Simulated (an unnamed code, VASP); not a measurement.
## Two plane-wave programs on GaCuSe2

```
Ga Cu Se
1.0
    -2.80955    2.80955    5.51300
     2.80955   -2.80955    5.51300
     2.80955    2.80955   -5.51300
Ga Cu Se
2 2 4
Direct
  0.50000 0.50000 0.00000
  0.25000 0.75000 0.50000
  0.00000 0.00000 0.00000
  0.75000 0.25000 0.50000
  0.37500 0.37562 0.50062
  0.62438 0.12500 0.99938
  0.87500 0.87438 0.49938
  0.12562 0.62500 0.00062
```

Alike in both runs: task single point; functional PBEsol; k mesh 4 × 4 × 4; occupations gaussian, width 0.1 eV; no spin polarisation.

|  | VASP | unnamed code |
| --- | --- | --- |
| version | VASP 6.6.1 | unnamed code |
| potentials or method | VASP PAW PBE potentials, release 64 (Ga_d, Cu, Se) | scalar-relativistic, plane waves, PAW |
| plane-wave cutoff (eV) | 520 | 420 |
| valence electrons in the cell | 72 | 128 |

```csv
,VASP,unnamed code,unnamed code less VASP
gap on the k mesh at the Fermi level (eV),0.18,0.16,-0.022
least direct gap on the mesh (eV),0.18,0.16,-0.022
pressure (GPa),-0.5,-0.7,-0.18
"traceless stress, the component that is largest in VASP (GPa)",0.15,0.16,+0.010
rms of the force components (eV/Å),0.165,0.174,+0.0084
```

VASP's potentials were made for PBE, not for PBEsol. Atom by atom the forces differ by 0.008 eV/Å (rms over components). The functional is the same, so the differences come from potentials, cutoffs and numerics. VASP's potentials hold 72 valence electrons a cell and the unnamed code's 128, so a difference there can come from the potentials and not from the codes.

Time and hardware:

- unnamed code: 4.8 s of wall time on 4 threads of an Intel Xeon at 2.7 GHz, started by `dft run input.yaml --threads 4 --pin off --max-ram 10240MiB --backend cpu --events-out ev --progress --plain --runs-dir out`.

Each run was timed once on a shared host, so it is rough. A run may also have computed things that aren't shown. The unnamed code was a development build.
